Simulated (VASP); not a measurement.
# InP (gw) (Imm2) in VASP: single point with PBEsol

Aim: the single point of InP (gw) with PBEsol.

Everything below comes from runs of VASP 6.6.1. Logs are shortened: lines on timing, memory, paths and dates and some standing lists are left out, and cuts for length are marked.

### 1 The cell of the first run

Symmetry: Imm2, No. 44, orthorhombic system. Conventional cell: a = 4.115 Å, b = 4.188 Å, c = 5.820 Å, α = 90.00°, β = 90.00°, γ = 90.00°. In (site symmetry mm2) has 4 P at 2.53 to 2.54 Å within 3.3 Å. Within 3.3 Å of P (site symmetry mm2) lie 4 In at 2.53 to 2.54 Å.

### 2 Single point, PBEsol

Input file INCAR:

```
SYSTEM = InP
ALGO = Normal
EDIFF = 1E-6
ENCUT = 500
GGA = PS
GGA_COMPAT = .FALSE.
ISIF = 2
ISMEAR = 0
LASPH = .TRUE.
LCHARG = .FALSE.
LREAL = .FALSE.
LWAVE = .FALSE.
NBANDS = 16
NELM = 120
PREC = Accurate
SIGMA = 0.01
```

Input file KPOINTS:

```
k-points
0
G
  4 4 4
  0 0 0
```

Input file POSCAR:

```
InP
1.0
    0.0256010229      2.9356461975      2.9100451747
    2.9356461975      0.0256010229      2.9100451747
    2.9612472204      2.9612472204      0.0000000000
In P
1 1
Direct
    0.0015412085      0.0015412085     -0.0015412085
    0.2484587915      0.2484587915      0.2515412085
```

Potentials or basis: VASP PAW PBE potentials, release 64 (In_d, P).

Run with:

```bash
$ cat potpaw_PBE.64/In_d/POTCAR potpaw_PBE.64/P/POTCAR > POTCAR
$ mpirun -np 1 vasp_std > vasp.out
```

OUTCAR:

```text
SYSTEM = InP
   EDIFF = 1E-6
   ENCUT = 500
   GGA = PS
   ISIF = 2
   ISMEAR = 0
   LASPH = .TRUE.
   LREAL = .FALSE.
   NELM = 120
   PREC = Accurate

 ion  position               nearest neighbor table
   1  0.002  0.002  0.998-   2 2.53   2 2.53   2 2.54   2 2.54
   2  0.248  0.248  0.252-   1 2.53   1 2.53   1 2.54   1 2.54

  LATTYP: Found a body centered orthorhombic cell.
 ALAT       =     4.1154253530
 B/A-ratio  =     1.0175949316
 C/A-ratio  =     1.4142135624

  Lattice vectors:

 A1 = (   2.9356461975,   0.0256010229,  -2.9100451747)
 A2 = (  -2.9356461975,  -0.0256010229,  -2.9100451747)
 A3 = (   0.0256010229,   2.9356461975,   2.9100451747)

Analysis of symmetry for initial positions (statically):
=====================================================================
 Subroutine PRICEL returns:
 Original cell was already a primitive cell.

 Routine SETGRP: Setting up the symmetry group for a
 body centered orthorhombic supercell.

 Subroutine GETGRP returns: Found  4 space group operations
 (whereof  4 operations were pure point group operations)
 out of a pool of  8 trial point group operations.

The static configuration has the point symmetry C_2v.

Analysis of symmetry for dynamics (positions and initial velocities):
=====================================================================
 Subroutine PRICEL returns:
 Original cell was already a primitive cell.

 Routine SETGRP: Setting up the symmetry group for a
 body centered orthorhombic supercell.

 Subroutine GETGRP returns: Found  4 space group operations
 (whereof  4 operations were pure point group operations)
 out of a pool of  8 trial point group operations.

The dynamic configuration has the point symmetry C_2v.

 Subroutine INISYM returns: Found  4 space group operations
 (whereof  4 operations are pure point group operations),
 and found     1 'primitive' translations

----------------------------------------------------------------------------------------

                                     Primitive cell

  volume of cell :      50.1538

  direct lattice vectors                    reciprocal lattice vectors
     0.025601023  2.935646198  2.910045175    -0.171818639  0.171818639  0.171818639
     2.935646198  0.025601023  2.910045175     0.171818639 -0.171818639  0.171818639
     2.961247220  2.961247220  0.000000000     0.168847774  0.168847774 -0.171818639

  length of vectors
     4.133646928  4.133646928  4.187835981     0.297598612  0.297598612  0.294178153

  position of ions in fractional coordinates (direct lattice)
     0.001541209  0.001541209  0.998458791
     0.248458791  0.248458791  0.251541209

  ion indices of the primitive-cell ions
   primitive index   ion index
                 1           1
                 2           2

----------------------------------------------------------------------------------------

 KPOINTS: k-points

Automatic generation of k-mesh.
 Grid dimensions read from file:
 generate k-points for:    4    4    4

 Generating k-lattice:

  Cartesian coordinates                     Fractional coordinates (reciprocal lattice)
    -0.042954660  0.042954660  0.042954660     0.250000000  0.000000000  0.000000000
     0.042954660 -0.042954660  0.042954660     0.000000000  0.250000000  0.000000000
     0.042211943  0.042211943 -0.042954660    -0.000000000 -0.000000000  0.250000000

  Length of vectors
     0.074399653  0.074399653  0.073544538

  Shift w.r.t. Gamma in fractional coordinates (k-lattice)
     0.000000000  0.000000000  0.000000000

 Subroutine IBZKPT returns following result:
 ===========================================

 Found     18 irreducible k-points:

 Following reciprocal coordinates:
            Coordinates               Weight
  0.000000  0.000000  0.000000      1.000000
  0.250000 -0.000000  0.000000      4.000000
  0.500000 -0.000000  0.000000      2.000000
  0.250000  0.250000  0.000000      2.000000
  0.500000  0.250000  0.000000      4.000000
 -0.250000  0.250000  0.000000      2.000000
[... 10 lines left out ...]
  0.250000  0.250000  0.500000      2.000000
 -0.250000  0.250000  0.500000      2.000000
   k-points           NKPTS =     18   k-points in BZ     NKDIM =     18   number of bands    NBANDS=     16
   number of dos      NEDOS =    301   number of ions     NIONS =      2
   total plane-waves  NPLWV =  28800
   dimension x,y,z NGX =    30 NGY =   30 NGZ =   32
   dimension x,y,z NGXF=    60 NGYF=   60 NGZF=   64
   ions per type =               1   1
   NGX,Y,Z   is equivalent  to a cutoff of  12.07, 12.07, 12.70 a.u.
   NGXF,Y,Z  is equivalent  to a cutoff of  24.13, 24.13, 25.41 a.u.
 SYSTEM =  InP
   PREC   = accura    normal or accurate (medium, high low for compatibility)
   ISTART =      0    job   : 0-new  1-cont  2-samecut
   ICHARG =      2    charge: 1-file 2-atom 10-const
   ISPIN  =      1    spin polarized calculation?
   LNONCOLLINEAR =      F non collinear calculations
   LSORBIT =      F    spin-orbit coupling
   LASPH  =      T    aspherical Exc in radial PAW
   ENCUT  =  500.0 eV  36.75 Ry    6.06 a.u.   7.54  7.54  7.64*2*pi/ulx,y,z
   NELM   =    120;   NELMIN=  2; NELMDL= -5     # of ELM steps
   EDIFF  = 0.1E-05   stopping-criterion for ELM
   LREAL  =      F    real-space projection
   EDIFFG = 0.1E-04   stopping-criterion for IOM
   NSW    =      0    number of steps for IOM
   IBRION =     -1    ionic relax: 0-MD 1-quasi-New 2-CG
   NFREE  =      0    steps in history (QN), initial steepest desc. (CG)
   ISIF   =      2    stress and relaxation
   ISYM   =      2    0-nonsym 1-usesym 2-fastsym
   POTIM  = 0.5000    time-step for ionic-motion
   TEBEG  =    0.0;   TEEND  =   0.0 temperature during run
   PSTRESS=    0.0 pullay stress
   NELECT =      18.0000    total number of electrons
   NUPDOWN=      -1.0000    fix difference up-down
   EMIN   =  10.00;   EMAX   =-10.00  energy-range for DOS
   EFERMI =   0.00;   METHOD = LEGACY
   ISMEAR =     0;   SIGMA  =   0.01  broadening in eV -4-tet -1-fermi 0-gaus
   EFERMI_NEDOS =   21; number of points for ismear=-14 and -15
   IALGO  =     38    algorithm
   IMIX   =      4    mixing-type and parameters
     AMIX     =   0.40;   BMIX     =  1.00
     AMIX_MAG =   1.60;   BMIX_MAG =  1.00
  volume/ion in A,a.u.               =      25.08       169.23
  Fermi-wavevector in a.u.,A,eV,Ry     =   1.163405  2.198517 18.415641  1.353511
  Thomas-Fermi vector in A             =   2.299955
   LORBIT       =      0    0 simple, 1 ext, 2 COOP (PROOUT), +10 PAW based schemes
   GGA     = PS    functional components
   LHFCALC =     F    Hartree Fock is set to
   AEXX    =    0.0000 exact exchange contribution
   IVDW    =     0    specifies the selected vdW correction
   LEPSILON=     F    determine dielectric tensor
   LRPA    =     F    only Hartree local field effects (RPA)
 non-spin polarized calculation
 Gauss-broadening in eV      SIGMA  =   0.01
  energy-cutoff  :      500.00
  volume of cell :       50.15
 maximum number of plane-waves:      1292
   NGX = 15   NGY = 15   NGZ = 15

 number of electron      18.0000004 magnetization

 Free energy of the ion-electron system (eV)
  ---------------------------------------------------
  ext. energy  EPLUGINS =         0.00000000
  ---------------------------------------------------
  free energy    TOTEN  =        -9.03411790 eV

  energy without entropy =       -9.03411790  energy(sigma->0) =       -9.03411790

 E-fermi :   5.3474     XC(G=0):  -9.4773

 val. band max:        5.2237525277   @ k =   0.0000   0.0000   0.0000
 cond. band min:       5.7903300256   @ k =   0.0000   0.0000   0.0000
 fundamental gap:      0.5665774979
 Fermi energy:         5.3474391126

 k-point     1 :       0.0000    0.0000    0.0000
  band No.  band energies     occupation
      1      -9.0306      2.00000
      2      -9.0299      2.00000
      3      -9.0266      2.00000
      4      -8.8757      2.00000
      5      -8.8747      2.00000
      6      -6.4005      2.00000
[... 8 lines left out ...]
     15      14.5233      0.00000
     16      14.6544      0.00000

 k-point     2 :       0.2500   -0.0000    0.0000
  band No.  band energies     occupation
      1      -9.0948      2.00000
      2      -9.0053      2.00000
      3      -9.0033      2.00000
      4      -8.8728      2.00000
      5      -8.8721      2.00000
      6      -5.7015      2.00000
[... 8 lines left out ...]
     15      13.7336      0.00000
     16      14.0655      0.00000

 k-point     3 :       0.5000   -0.0000    0.0000
  band No.  band energies     occupation
      1      -9.1542      2.00000
      2      -8.9896      2.00000
      3      -8.9875      2.00000
      4      -8.8606      2.00000
      5      -8.8601      2.00000
      6      -4.6025      2.00000
[... 8 lines left out ...]
     15      15.7162      0.00000
     16      15.8661      0.00000

 k-point     4 :       0.2500    0.2500    0.0000
  band No.  band energies     occupation
      1      -9.1316      2.00000
      2      -8.9792      2.00000
      3      -8.9759      2.00000
      4      -8.9010      2.00000
      5      -8.8561      2.00000
      6      -5.4775      2.00000
[... 8 lines left out ...]
     15      15.0793      0.00000
     16      17.1380      0.00000
[... 210 lines left out ...]
 k-point    16 :       0.5000   -0.0000    0.5000
  band No.  band energies     occupation
      1      -9.2162      2.00000
      2      -8.9280      2.00000
      3      -8.9223      2.00000
      4      -8.9208      2.00000
      5      -8.8397      2.00000
      6      -3.9700      2.00000
[... 8 lines left out ...]
     15      15.9421      0.00000
     16      16.9284      0.00000

 k-point    17 :       0.2500    0.2500    0.5000
  band No.  band energies     occupation
      1      -9.1395      2.00000
      2      -8.9816      2.00000
      3      -8.9769      2.00000
      4      -8.8738      2.00000
      5      -8.8736      2.00000
      6      -4.8070      2.00000
[... 8 lines left out ...]
     15      15.1807      0.00000
     16      16.7988      0.00000

 k-point    18 :      -0.2500    0.2500    0.5000
  band No.  band energies     occupation
      1      -9.1816      2.00000
      2      -8.9675      2.00000
      3      -8.9316      2.00000
      4      -8.8948      2.00000
      5      -8.8611      2.00000
      6      -3.8829      2.00000
[... 8 lines left out ...]
     15      16.3279      0.00000
     16      17.0863      0.00000

------------------------ aborting loop because EDIFF is reached ----------------------------------------

  FORCE on cell =-STRESS in cart. coord.  units (eV):
  Direction    XX          YY          ZZ          XY          YZ          ZX
  --------------------------------------------------------------------------------------
  -------------------------------------------------------------------------------------
  Total        0.2872423      0.2872423      0.3975596     -0.2326578      0.0000000      0.0000000
  in kB        9.1760320      9.1760320     12.7001455     -7.4323135      0.0000000      0.0000000
  external PRESSURE =      10.3507365 kB  Pullay stress =       0.0000000 kB

 VOLUME and BASIS-vectors are now :
 -----------------------------------------------------------------------------
  energy-cutoff  :      500.00
  volume of cell :       50.15
      direct lattice vectors                 reciprocal lattice vectors
     0.025601023  2.935646198  2.910045175    -0.171818639  0.171818639  0.171818639
     2.935646198  0.025601023  2.910045175     0.171818639 -0.171818639  0.171818639
     2.961247220  2.961247220  0.000000000     0.168847774  0.168847774 -0.171818639

 POSITION                                       TOTAL-FORCE (eV/Angst)
 -----------------------------------------------------------------------------------
      2.96125      2.96125      0.00897         0.000000      0.000000     -0.004158
      1.48062      1.48062      1.44605        -0.000000     -0.000000      0.004158
 -----------------------------------------------------------------------------------
    total drift:                               -0.000007     -0.000007     -0.000528

  FREE ENERGIE OF THE ION-ELECTRON SYSTEM (eV)
  ---------------------------------------------------
  free  energy   TOTEN  =        -9.0341179037 eV

  energy  without entropy=       -9.0341179037  energy(sigma->0) =       -9.03411790
```

Run time: 33 s. Hardware: 1 thread of Intel Xeon 8259CL, shared host; peak memory 0.17 GiB.

Results:

- Free energy: -9.0341 eV
- Pressure: 1.0 GPa
- Largest force: 0.004 eV/Å
- Band gap on the k mesh: 0.57 eV, direct

Forces in eV/Å, atoms in the order of the input:
```
In   0.000  0.000 -0.004
P    0.000  0.000  0.004
```

Stress tensor (GPa, compression positive):
```
 0.92 -0.74  0.00
-0.74  0.92  0.00
 0.00  0.00  1.27
```

Levels at points of the mesh, in eV from the valence-band top:
```tsv
k point	band 5	band 6	band 7	band 8	band 9	band 10	band 11	band 12	band 13	band 14
(0.00, 0.00, 0.00)	-14.10	-11.62	-0.12	-0.02	0.00	0.57	3.85	3.93	4.04	8.30
(0.50, 0.00, 0.00)	-14.08	-9.83	-5.87	-1.13	-1.02	1.26	4.57	4.66	6.87	9.30
(0.50, 0.50, 0.00)	-14.06	-9.16	-5.87	-2.55	-2.36	1.48	2.08	9.13	9.46	9.50
(0.00, 0.00, 0.50)	-14.08	-9.89	-5.91	-1.01	-1.00	1.42	4.69	4.72	6.90	9.25
(0.50, 0.00, 0.50)	-14.06	-9.19	-5.92	-2.41	-2.40	1.56	2.12	8.99	9.50	9.51
```

Caveat: the k points lie up to 0.47 Å⁻¹ apart; the PAW data sets were made with another functional, which shifts forces and pressure a little; spin-orbit coupling is left out, which moves the levels of the heavy elements. A hybrid or GW would open this gap; PBEsol tends to underestimate it.
